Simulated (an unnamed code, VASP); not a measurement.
# One calculation of B6I, two programs

```xyz
7
Lattice="4.3018 0.0000 0.0000 -2.1509 3.7255 0.0000 0.0000 0.0000 5.7635" Properties=species:S:1:pos:R:3 pbc="T T T"
B    -0.6634    2.8666    4.1896
B     0.0000    1.7176    4.1896
B     0.6634    2.8666    4.1896
B     2.8143    0.8588    1.5740
B     1.4875    0.8588    1.5740
B     2.1509    2.0078    1.5740
I     0.0000    0.0000    2.8818
```

Alike in both runs: task relaxation of cell and atoms; functional PBE; k mesh 6 × 6 × 4; occupations gaussian, width 0.1 eV; no spin polarisation.

|  | VASP | unnamed code |
| --- | --- | --- |
| version | VASP 6.6.1 | unnamed code |
| potentials or method | VASP PAW PBE potentials, release 64 (B, I), cutoff 600 eV | scalar-relativistic, plane waves, PAW |
| valence electrons in the cell | 25 | 35 |

VASP gave:

```
gap on the k mesh at the Fermi level, each at its own relaxed structure (eV) : none
relaxed volume (Å³/atom)                                                     : 18.64
relaxed cell length with the largest relative difference (Å)                 : 5.440
```

Q: Which values does the unnamed code return?

A: gap on the k mesh at the Fermi level, each at its own relaxed structure (eV): none; relaxed volume (Å³/atom): 20.25; relaxed cell length with the largest relative difference (Å): 5.954.

A gap of «none» marks a metal or a gap that the smearing closes. One of these differences is far larger than is usual between the two programs; its cause wasn't traced. VASP's potentials hold 25 valence electrons a cell and the unnamed code's 35, so a difference there can come from the potentials and not from the codes.

Neither program's run includes spin-orbit coupling. Noted on VASP's run: the volume moved by over 15 %.

Cost of the runs:

- unnamed code: 22 s of wall time on 1 thread of an Intel Xeon Platinum 8581C (Emerald Rapids), started by `dft run input.yaml --threads 1 --pin off --max-ram 2560MiB --backend cpu --events-out ev --progress --plain --runs-dir out`.

Each time is that of a single run on a host shared with other jobs, which can slow it. The unnamed code's time covers its whole relaxation, of 10 steps. The unnamed code was a development build.
